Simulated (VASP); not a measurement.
AlAs, 2 atoms in the cell. It takes space group F-43m (No. 216, cubic). Conventional cell: a = 5.486 Å, b = 5.486 Å, c = 5.486 Å, α = 90.00°, β = 90.00°, γ = 90.00°. Al (site symmetry -43m) has 4 As at 2.38 Å within 3.1 Å. Within 3.1 Å of As (site symmetry -43m) lie 4 Al at 2.38 Å. 

| Item | Value |
| --- | --- |
| Program | VASP 6.6.1 |
| Task | single point |
| Functional | PBE |
| Potentials or basis | VASP PAW PBE potentials, release 64 (Al, As) |
| Cutoff | 500 eV |
| k mesh | 3 × 3 × 3 |
| Occupations | gaussian, width 0.01 eV |
| Spin | no spin polarisation |
| Dipole correction | no |
| Further INCAR settings | ALGO = Normal; EDIFF = 1e-06; NBANDS = 11 |

Potentials or basis: VASP PAW PBE potentials, release 64 (Al, As).

The run is started by

```console
$ cat potpaw_PBE.64/Al/POTCAR potpaw_PBE.64/As/POTCAR > POTCAR
$ mpirun -np 1 vasp_std > vasp.out
```

Hardware: 1 thread of Intel Xeon 6975P-C, with other jobs on the host.

Problem. Estimate the wall time of this run.

Solution. It took 4.3 s on 1 thread of Intel Xeon 6975P-C, with other jobs on the host, peak memory 0.15 GiB. Counts: scf iterations 12, k points 4.
